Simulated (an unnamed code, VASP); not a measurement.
**Sn: VASP beside the unnamed code**

INCAR

```
SYSTEM = Sn
PREC = Accurate
ENCUT = 520
EDIFF = 1E-8
ISMEAR = -1
SIGMA = 0.03
LREAL = .FALSE.
LASPH = .TRUE.
NELM = 100
ALGO = Normal
ISIF = 2
LWAVE = .FALSE.
LCHARG = .FALSE.
GGA = PS
LEFG = .TRUE.
NBANDS = 13
```

The input KPOINTS:

```
regular mesh
0
G
  16 16 16
  0 0 0
```

POSCAR

```
Sn
1.0
   -1.7032045314      1.7515501800      2.3067389097
    1.7032045314     -1.7515501800      2.3067389097
    1.7032045314      1.7515501800     -2.3067389097
Sn
1
Direct
    0.0000000000      0.0000000000      0.0000000000
```

Input for the unnamed code:

```yaml
crystal:
  lattice:
    - [-1.7032045314, 1.75155018, 2.3067389097]
    - [1.7032045314, -1.75155018, 2.3067389097]
    - [1.7032045314, 1.75155018, -2.3067389097]
  atoms:
    - { symbol: Sn, position: [0.0, 0.0, 0.0] }
kpoints:
  mp_grid: { grid: [16, 16, 16] }
scf:
  occupations: { method: fermi_dirac, width: 0.03 }
hamiltonian:
  xc: pbesol
  pseudopotentials: { kind: all_electron, datasets: crystal }
output:
  forces: true
  stress: true
  eigenvalues: true
  efg: { contact_densities: true }
```

Change from the starting cell: volume scaled by 0.96, crystal datasets.

Alike in both runs: task electric field gradients; functional PBEsol; k mesh 16 × 16 × 16; occupations fermi-dirac, width 0.03 eV; no spin polarisation.

|  | VASP | unnamed code |
| --- | --- | --- |
| version | VASP 6.6.1 | unnamed code |
| potentials or method | VASP PAW PBE potentials, release 64 (Sn_d), cutoff 520 eV | all-electron PAW with datasets made for the crystal, scalar-relativistic |

The unnamed code gave:

| Item | Value |
| --- | --- |
| pressure (GPa) | -1.9 |
| traceless stress, the component that is largest in VASP (GPa) | 0.38 |
| size of Vzz on the site where it differs most (V/Å²) | 13.2 |

Question: What did VASP give for the same quantities?

Answer: Pressure (GPa): -2.0; traceless stress, the component that is largest in VASP (GPa): 0.38; size of Vzz on the site where it differs most (V/Å²): 12.7.

VASP's potentials were made for PBE, not for PBEsol. The unnamed code ran all-electron here, and VASP with PAW potentials.
